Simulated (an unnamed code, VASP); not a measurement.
**BeTeS4: VASP beside the unnamed code**

```
Be Te S
1.0
     3.82276   -4.22876    0.00000
     3.82276    4.22876    0.00000
     0.00000    0.00000    3.73062
Be Te S
1 1 4
Cartesian
  3.8228 0.0000 1.8653
  0.0000 0.0000 0.0000
  3.8228 -2.4064 1.8653
  3.8228 2.4064 1.8653
  5.0512 0.0000 0.0000
  2.5943 0.0000 0.0000
```

Change from the starting cell: species swapped into the CrWO4 type (Cmmm, No. 65).

Alike in both runs: functional PBE; k mesh 2 × 2 × 3; occupations gaussian, width 0.15 eV; no spin polarisation.

The unnamed code relaxed the structure, and its values are those at the end. VASP's run is a single point on that final structure, the one shown.

|  | VASP | unnamed code |
| --- | --- | --- |
| version | VASP 6.6.1 | unnamed code |
| potentials or method | VASP PAW PBE potentials, release 64 (Be, Te, S) | scalar-relativistic, plane waves, PAW |
| plane-wave cutoff (eV) | 600 | 420 |
| valence electrons in the cell | 32 | 42 |

```csv
,VASP,unnamed code,unnamed code less VASP
gap on the k mesh at the Fermi level (eV),none,none,-
pressure (GPa),-0.1,0.1,+0.13
rms of the force components (eV/Å),0.028,0.021,-0.0076
```

A gap of «none» marks a metal or a gap that the smearing closes. With one functional, cell and mesh, what is left measures potentials, basis and numerics. VASP's potentials hold 32 valence electrons a cell and the unnamed code's 42, so a difference there can come from the potentials and not from the codes.

The k mesh is coarse, so the values compare programs but aren't converged. Spin-orbit coupling is off throughout.

Cost of the runs:

- unnamed code: 11 s of wall time on 1 thread of an AMD EPYC 7R43 (Zen 3), started by `dft run input.yaml --threads 1 --pin off --max-ram 2560MiB --backend cpu --events-out ev --progress --plain --runs-dir out`.

Each time is that of a single run on a shared host, so it is rough. The unnamed code's time covers its whole relaxation, of 5 steps. The unnamed code was a development build. These times show the scale of the cost.
